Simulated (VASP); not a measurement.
# Ca (Fm-3m) in VASP: single point with PBEsol

Aim: the single point of Ca with PBEsol.

Everything below comes from runs of VASP 6.6.1. Logs are shortened: lines on timing, memory, paths and dates and some standing lists are left out, and cuts for length are marked.

### Step 1. The cell of the first run

Symmetry: Fm-3m, No. 225, cubic system. The conventional cell has a = 5.455 Å, b = 5.455 Å, c = 5.455 Å, α = 90.00°, β = 90.00°, γ = 90.00°. Within 5.1 Å of Ca (site symmetry m-3m) lie 12 Ca at 3.86 Å.

### Step 2. Single point, PBEsol

INCAR reads:

```
SYSTEM = Ca
PREC     = Accurate       ! precision mode
ENCUT    = 500            ! plane-wave cutoff, eV
EDIFF    = 1E-6           ! SCF threshold, eV
ISMEAR   = 0              ! smearing method
SIGMA    = 0.1            ! smearing width, eV
LREAL    = .False.        ! projectors in reciprocal space
LASPH    = .True.         ! aspherical terms in the spheres
NELM     = 120            ! most SCF steps
ALGO     = Normal         ! electronic algorithm
ISIF     = 2              ! what is computed and relaxed
LWAVE    = .False.        ! write WAVECAR
LCHARG   = .True.         ! write CHGCAR
GGA      = PS             ! functional
LELF     = .True.         ! ELF
LVHAR    = .True.       
NBANDS   = 11             ! bands
GGA_COMPAT= .False.
```

KPOINTS reads:

```
regular mesh
0
Gamma
  14 14 14
  0 0 0
```

POSCAR reads:

```
Ca
1.0
    0.0000000000      2.7274246340      2.7274246340
    2.7274246340      0.0000000000      2.7274246340
    2.7274246340      2.7274246340      0.0000000000
Ca
1
Direct
    0.0000000000      0.0000000000      0.0000000000
```

Potentials or basis: VASP PAW PBE potentials, release 64 (Ca_sv).

Command:

```sh
cat potpaw_PBE.64/Ca_sv/POTCAR > POTCAR
mpirun -np 1 vasp_std > vasp.out
```

OUTCAR:

```text
SYSTEM = Ca
   PREC = Accurate
   ENCUT = 500
   EDIFF = 1E-6
   ISMEAR = 0
   LREAL = .False.
   LASPH = .True.
   NELM = 120
   ISIF = 2
   GGA = PS

 ion  position               nearest neighbor table
   1  0.000  0.000  0.000-

  LATTYP: Found a face centered cubic cell.
 ALAT       =     5.4548492680

  Lattice vectors:

 A1 = (   0.0000000000,   2.7274246340,   2.7274246340)
 A2 = (   2.7274246340,   0.0000000000,   2.7274246340)
 A3 = (   2.7274246340,   2.7274246340,   0.0000000000)

Analysis of symmetry for initial positions (statically):
=====================================================================
 Subroutine PRICEL returns:
 Original cell was already a primitive cell.

 Routine SETGRP: Setting up the symmetry group for a
 face centered cubic supercell.

 Subroutine GETGRP returns: Found 48 space group operations
 (whereof 48 operations were pure point group operations)
 out of a pool of 48 trial point group operations.

The static configuration has the point symmetry O_h .

Analysis of symmetry for dynamics (positions and initial velocities):
=====================================================================
 Subroutine PRICEL returns:
 Original cell was already a primitive cell.

 Routine SETGRP: Setting up the symmetry group for a
 face centered cubic supercell.

 Subroutine GETGRP returns: Found 48 space group operations
 (whereof 48 operations were pure point group operations)
 out of a pool of 48 trial point group operations.

The dynamic configuration has the point symmetry O_h .

 Subroutine INISYM returns: Found 48 space group operations
 (whereof 48 operations are pure point group operations),
 and found     1 'primitive' translations

----------------------------------------------------------------------------------------

                                     Primitive cell

  volume of cell :      40.5778

  direct lattice vectors                    reciprocal lattice vectors
     0.000000000  2.727424634  2.727424634    -0.183323122  0.183323122  0.183323122
     2.727424634  0.000000000  2.727424634     0.183323122 -0.183323122  0.183323122
     2.727424634  2.727424634  0.000000000     0.183323122  0.183323122 -0.183323122

  length of vectors
     3.857160908  3.857160908  3.857160908     0.317524962  0.317524962  0.317524962

  position of ions in fractional coordinates (direct lattice)
     0.000000000  0.000000000  0.000000000

  ion indices of the primitive-cell ions
   primitive index   ion index
                 1           1

----------------------------------------------------------------------------------------

 KPOINTS: regular mesh

Automatic generation of k-mesh.
 Grid dimensions read from file:
 generate k-points for:   14   14   14

 Generating k-lattice:

  Cartesian coordinates                     Fractional coordinates (reciprocal lattice)
    -0.013094509  0.013094509  0.013094509     0.071428571  0.000000000  0.000000000
     0.013094509 -0.013094509  0.013094509     0.000000000  0.071428571  0.000000000
     0.013094509  0.013094509 -0.013094509     0.000000000  0.000000000  0.071428571

  Length of vectors
     0.022680354  0.022680354  0.022680354

  Shift w.r.t. Gamma in fractional coordinates (k-lattice)
     0.000000000  0.000000000  0.000000000

 Subroutine IBZKPT returns following result:
 ===========================================

 Found    104 irreducible k-points:

 Following reciprocal coordinates:
            Coordinates               Weight
  0.000000  0.000000  0.000000      1.000000
  0.071429  0.000000  0.000000      8.000000
  0.142857  0.000000  0.000000      8.000000
  0.214286  0.000000  0.000000      8.000000
  0.285714  0.000000  0.000000      8.000000
  0.357143  0.000000  0.000000      8.000000
[... 16 lines left out ...]
  0.214286  0.142857  0.000000     24.000000
  0.285714  0.142857  0.000000     24.000000
 [... further k-points ...]
   k-points           NKPTS =    104   k-points in BZ     NKDIM =    104   number of bands    NBANDS=     11
   number of dos      NEDOS =    301   number of ions     NIONS =      1
   total plane-waves  NPLWV =  21952
   dimension x,y,z NGX =    28 NGY =   28 NGZ =   28
   dimension x,y,z NGXF=    56 NGYF=   56 NGZF=   56
   ions per type =               1
   NGX,Y,Z   is equivalent  to a cutoff of  12.07, 12.07, 12.07 a.u.
   NGXF,Y,Z  is equivalent  to a cutoff of  24.14, 24.14, 24.14 a.u.
 SYSTEM =  Ca
   PREC   = accura    normal or accurate (medium, high low for compatibility)
   ISTART =      0    job   : 0-new  1-cont  2-samecut
   ICHARG =      2    charge: 1-file 2-atom 10-const
   ISPIN  =      1    spin polarized calculation?
   LNONCOLLINEAR =      F non collinear calculations
   LSORBIT =      F    spin-orbit coupling
   LASPH  =      T    aspherical Exc in radial PAW
   ENCUT  =  500.0 eV  36.75 Ry    6.06 a.u.   7.03  7.03  7.03*2*pi/ulx,y,z
   NELM   =    120;   NELMIN=  2; NELMDL= -5     # of ELM steps
   EDIFF  = 0.1E-05   stopping-criterion for ELM
   LREAL  =      F    real-space projection
   EDIFFG = 0.1E-04   stopping-criterion for IOM
   NSW    =      0    number of steps for IOM
   IBRION =     -1    ionic relax: 0-MD 1-quasi-New 2-CG
   NFREE  =      0    steps in history (QN), initial steepest desc. (CG)
   ISIF   =      2    stress and relaxation
   ISYM   =      2    0-nonsym 1-usesym 2-fastsym
   POTIM  = 0.5000    time-step for ionic-motion
   TEBEG  =    0.0;   TEEND  =   0.0 temperature during run
   PSTRESS=    0.0 pullay stress
   NELECT =      10.0000    total number of electrons
   NUPDOWN=      -1.0000    fix difference up-down
   EMIN   =  10.00;   EMAX   =-10.00  energy-range for DOS
   EFERMI =   0.00;   METHOD = LEGACY
   ISMEAR =     0;   SIGMA  =   0.10  broadening in eV -4-tet -1-fermi 0-gaus
   EFERMI_NEDOS =   21; number of points for ismear=-14 and -15
   IALGO  =     38    algorithm
   IMIX   =      4    mixing-type and parameters
     AMIX     =   0.40;   BMIX     =  1.00
     AMIX_MAG =   1.60;   BMIX_MAG =  1.00
  volume/ion in A,a.u.               =      40.58       273.83
  Fermi-wavevector in a.u.,A,eV,Ry     =   1.026389  1.939594 14.333395  1.053475
  Thomas-Fermi vector in A             =   2.160279
   LORBIT       =      0    0 simple, 1 ext, 2 COOP (PROOUT), +10 PAW based schemes
   GGA     = PS    functional components
   LHFCALC =     F    Hartree Fock is set to
   AEXX    =    0.0000 exact exchange contribution
   IVDW    =     0    specifies the selected vdW correction
   LEPSILON=     F    determine dielectric tensor
   LRPA    =     F    only Hartree local field effects (RPA)
 non-spin polarized calculation
 Gauss-broadening in eV      SIGMA  =   0.10
  energy-cutoff  :      500.00
  volume of cell :       40.58
 maximum number of plane-waves:      1056
   NGX = 13   NGY = 13   NGZ = 13

 number of electron      10.0000000 magnetization

 number of electron       9.9999997 magnetization

 Free energy of the ion-electron system (eV)
  ---------------------------------------------------
  ext. energy  EPLUGINS =         0.00000000
  ---------------------------------------------------
  free energy    TOTEN  =        -2.13722528 eV

  energy without entropy =       -2.13018802  energy(sigma->0) =       -2.13370665

 E-fermi :   2.0389     XC(G=0):  -7.9357

 val. band max:        2.0364657487   @ k =  -0.4286   0.2143   0.0714
 cond. band min:       2.0593423558   @ k =  -0.3571   0.3571   0.0000
 fundamental gap:      0.0228766071
 Fermi energy:         2.0388668112

 k-point     1 :       0.0000    0.0000    0.0000
  band No.  band energies     occupation
      1     -39.7057      2.00000
      2     -20.6920      2.00000
      3     -20.6920      2.00000
      4     -20.6920      2.00000
      5      -2.0583      2.00000
      6       4.4230      0.00000
      7       4.4230      0.00000
      8       4.4230      0.00000
      9       5.5531      0.00000
     10       5.5531      0.00000
     11      11.3441      0.00000

 k-point     2 :       0.0714    0.0000    0.0000
  band No.  band energies     occupation
      1     -39.7049      2.00000
      2     -20.7003      2.00000
      3     -20.6932      2.00000
      4     -20.6932      2.00000
      5      -1.9678      2.00000
      6       4.3238      0.00000
      7       4.4585      0.00000
      8       4.4585      0.00000
      9       5.5216      0.00000
     10       5.5216      0.00000
     11      11.4637      0.00000

 k-point     3 :       0.1429    0.0000    0.0000
  band No.  band energies     occupation
      1     -39.7026      2.00000
      2     -20.7232      2.00000
      3     -20.6963      2.00000
      4     -20.6963      2.00000
      5      -1.7011      2.00000
      6       4.0569      0.00000
      7       4.5392      0.00000
      8       4.5392      0.00000
      9       5.4646      0.00000
     10       5.4646      0.00000
     11      11.3745      0.00000

 k-point     4 :       0.2143    0.0000    0.0000
  band No.  band energies     occupation
      1     -39.6992      2.00000
      2     -20.7561      2.00000
      3     -20.7008      2.00000
      4     -20.7008      2.00000
      5      -1.2729      2.00000
      6       3.6843      0.00000
      7       4.5826      0.00000
      8       4.5826      0.00000
      9       5.4891      0.00000
     10       5.4891      0.00000
     11      10.2586      0.00000

 k-point     5 :       0.2857    0.0000    0.0000
  band No.  band energies     occupation
      1     -39.6955      2.00000
      2     -20.7924      2.00000
      3     -20.7058      2.00000
      4     -20.7058      2.00000
      5      -0.7097      2.00000
      6       3.2526      0.00000
      7       4.5248      0.00000
      8       4.5248      0.00000
      9       5.6726      0.00000
     10       5.6726      0.00000
     11       9.1823      0.00000
[... 211 lines left out ...]
 k-point    21 :      -0.0714    0.0714    0.0000
  band No.  band energies     occupation
      1     -39.7036      2.00000
      2     -20.7116      2.00000
      3     -20.6980      2.00000
      4     -20.6936      2.00000
      5      -1.8186      2.00000
      6       4.1774      0.00000
      7       4.4947      0.00000
      8       4.5227      0.00000
      9       5.3990      0.00000
     10       5.5568      0.00000
     11      11.6157      0.00000

 k-point    22 :       0.1429    0.1429    0.0000
  band No.  band energies     occupation
      1     -39.7016      2.00000
      2     -20.7223      2.00000
      3     -20.7032      2.00000
      4     -20.7032      2.00000
      5      -1.5836      2.00000
      6       3.9693      0.00000
      7       4.6201      0.00000
      8       4.6201      0.00000
      9       5.0810      0.00000
     10       5.6780      0.00000
     11      11.9299      0.00000

 k-point    23 :       0.2143    0.1429    0.0000
  band No.  band energies     occupation
      1     -39.6990      2.00000
      2     -20.7437      2.00000
      3     -20.7088      2.00000
      4     -20.7075      2.00000
      5      -1.2697      2.00000
      6       3.7300      0.00000
      7       4.6289      0.00000
      8       4.7173      0.00000
      9       4.9800      0.00000
     10       5.7420      0.00000
     11      11.2455      0.00000

 k-point    24 :       0.2857    0.1429    0.0000
  band No.  band energies     occupation
      1     -39.6958      2.00000
      2     -20.7732      2.00000
      3     -20.7144      2.00000
      4     -20.7127      2.00000
      5      -0.8056      2.00000
      6       3.4241      0.00000
      7       4.3922      0.00000
      8       4.7541      0.00000
      9       5.2098      0.00000
     10       5.8697      0.00000
     11      10.0357      0.00000

 [... further k-points ...]
[... 5 lines left out ...]
  --------------------------------------------------------------------------------------
  -------------------------------------------------------------------------------------
  Total       -0.0026749     -0.0026749     -0.0026749      0.0000000     -0.0000000      0.0000000
  in kB       -0.1056158     -0.1056158     -0.1056158      0.0000000     -0.0000000      0.0000000
  external PRESSURE =      -0.1056158 kB  Pullay stress =       0.0000000 kB

 VOLUME and BASIS-vectors are now :
 -----------------------------------------------------------------------------
  energy-cutoff  :      500.00
  volume of cell :       40.58
      direct lattice vectors                 reciprocal lattice vectors
     0.000000000  2.727424634  2.727424634    -0.183323122  0.183323122  0.183323122
     2.727424634  0.000000000  2.727424634     0.183323122 -0.183323122  0.183323122
     2.727424634  2.727424634  0.000000000     0.183323122  0.183323122 -0.183323122

 POSITION                                       TOTAL-FORCE (eV/Angst)
 -----------------------------------------------------------------------------------
      0.00000      0.00000      0.00000        -0.000000     -0.000000     -0.000000
 -----------------------------------------------------------------------------------
    total drift:                               -0.000000     -0.000000     -0.000000

  FREE ENERGIE OF THE ION-ELECTRON SYSTEM (eV)
  ---------------------------------------------------
  free  energy   TOTEN  =        -2.1372252835 eV

  energy  without entropy=       -2.1301880160  energy(sigma->0) =       -2.13370665
```

Run time: 34 s. Hardware: 1 thread of Intel Xeon 8481C, shared host; peak memory 0.18 GiB.

Results:

```yaml
Free_energy: -2.1372 eV
Pressure: 0.0 GPa
Band_gap_on_the_k_mesh: zero (bands 5 and 6 overlap by 0.25 eV)
```

Caveat: the PAW data sets were made with another functional, which shifts forces and pressure a little.

The gap in the log of VASP goes by the Fermi energy; the results here count the filled bands.